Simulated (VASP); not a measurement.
A run of VASP 6.6.1 is set up as follows.

INCAR

```
PREC     = Accurate       # precision mode
ENCUT    = 600            # plane-wave cutoff, eV
EDIFF    = 1E-7           # SCF threshold, eV
ISMEAR   = 0              # smearing method
SIGMA    = 0.1            # smearing width, eV
LREAL    = False          # projectors in reciprocal space
LASPH    = True           # aspherical terms in the spheres
NELM     = 150            # most SCF steps
ALGO     = Normal         # electronic algorithm
ISIF     = 3              # what is computed and relaxed
LWAVE    = False          # write WAVECAR
LCHARG   = False          # write CHGCAR
ISPIN    = 2              # spin polarisation
MAGMOM   = 0 0.47         # initial moments
LORBIT   = 11             # projections on sites
LMAXMIX  = 4              # l up to which the mixer works
GGA      = CA             # functional
IBRION   = 2              # ionic algorithm
NSW      = 70             # ionic steps
EDIFFG   = -0.005         # ionic threshold
```

KPOINTS

```
Automatic mesh
0
Gamma
  16 16 16
```

POSCAR

```
BeCo
1.0
    2.5928034404      0.0000000000      0.0000000000
    0.0000000000      2.5928034404      0.0000000000
    0.0000000000      0.0000000000      2.5928034404
Be Co
1 1
Direct
    0.0000000000      0.0000000000      0.0000000000
    0.5000000000      0.5000000000      0.5000000000
```

Potentials or basis: VASP PAW LDA potentials, release 64 (Be, Co).

Run with:

```sh
$ cat potpaw_LDA.64/Be/POTCAR potpaw_LDA.64/Co/POTCAR > POTCAR
$ mpirun -np 1 vasp_std > vasp.out
```

(1) Estimate the space group after relaxing (to 0.1 Å).

(2) What does it give for the relaxed cell?

(3) What does it give for the relaxed volume?

## Answers

(1) Pm-3m (No. 221).

(2) a = 2.539 Å, b = 2.539 Å, c = 2.539 Å, α = 90.00°, β = 90.00°, γ = 90.00°.

(3) 8.18 Å³/atom.

Time and hardware: the LDA cell relaxation behind this (2 atoms in its input) took 98 s (wall time) on one MPI rank of AMD EPYC 9R45 (Zen 5). The host was shared, so the time is rough.
